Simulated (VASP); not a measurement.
## Ag: single point with r2SCAN

Ag:

```
Ag
1.0
     0.00000    1.99202    2.04310
     1.99202    0.00000    2.04310
     1.99202    1.99202    0.00000
Ag
1
Direct
  0.00000 0.00000 0.00000
```

This cell differs from its parent crystal: strain -0.025 along x and y, +0.000 along z.

```yaml
Program: VASP 6.6.1
Task: single point
Functional: r2SCAN
Potentials_or_basis: VASP PAW PBE potentials, release 64 (Ag)
Cutoff: 520 eV
k_mesh: 20 × 20 × 20
Occupations: gaussian, width 0.15 eV
Spin: no spin polarisation
```

* Pressure: 8.2 GPa
* Band gap on the k mesh: zero (an odd number of electrons rules out a gap without spin polarisation)

Stress tensor (GPa, compression positive):
```
8.68 0.00 0.00
0.00 8.68 0.00
0.00 0.00 7.36
```

Levels at points of the mesh, in eV from the Fermi level:
```csv
k point,band 2,band 3,band 4,band 5,band 6,band 7,band 8,band 9,band 10,band 11
"(0.00, 0.00, 0.00)",-5.47,-5.29,-5.29,-4.31,-4.12,16.76,20.53,20.93,20.93,25.88
"(0.50, 0.00, 0.00)",-5.47,-5.30,-3.36,-3.28,-0.50,3.99,15.95,18.90,19.47,24.05
"(0.50, 0.50, 0.00)",-7.03,-3.35,-3.09,-3.09,1.35,6.93,11.72,11.72,18.60,18.86
"(0.50, 0.00, 0.50)",-7.02,-3.37,-3.15,-3.01,1.82,7.60,11.22,11.27,18.15,18.40
```

Wall time 2.1 min on 1 thread of Intel(R) Xeon(R) 6975P-C (Granite Rapids) (shared host), peak memory 0.24 GiB.

Caveat: the cell differs from its parent crystal (strain -0.025 along x and y, +0.000 along z); the cell stands under pressure; the PAW data sets were made with another functional, which shifts forces and pressure a little.
